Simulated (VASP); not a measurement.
Input of a VASP 6.6.1 run:

INCAR

```
SYSTEM = CeSb
PREC = Accurate
ENCUT = 520
EDIFF = 1E-6
ISMEAR = -1
SIGMA = 0.05
LREAL = .FALSE.
LASPH = .TRUE.
NELM = 150
ALGO = Normal
ISIF = 2
LWAVE = .FALSE.
LCHARG = .FALSE.
ISPIN = 2
MAGMOM = 1 0
LORBIT = 11
LMAXMIX = 6
GGA = PE
NBANDS = 20
```

Contents of KPOINTS:

```
regular mesh
0
G
  6 6 6
  0 0 0
```

Contents of POSCAR:

```
CeSb
1.0
    0.0000000000      3.1995000000      3.1995000000
    3.1995000000      0.0000000000      3.1995000000
    3.1995000000      3.1995000000      0.0000000000
Ce Sb
1 1
Direct
    0.0000000000      0.0000000000      0.0000000000
    0.5000000000      0.5000000000      0.5000000000
```

Potentials or basis: VASP PAW PBE potentials, release 64 (Ce, Sb).

Launch:

```sh
$ cat potpaw_PBE.64/Ce/POTCAR potpaw_PBE.64/Sb/POTCAR > POTCAR
$ mpirun -np 1 vasp_std > vasp.out
```

(1) Estimate the pressure.

(2) What does it give for the site moments?

Answers

(1) -0.6 GPa.

(2) Ce +0.81; Sb -0.03 μB.

Caveat: the magnetic or orbital state may not be the lowest.

Run time: the PBE single point behind this (2 atoms in its input) took 55 s on one MPI rank of Intel Xeon Platinum 8488C (Sapphire Rapids). The host was shared with other jobs.
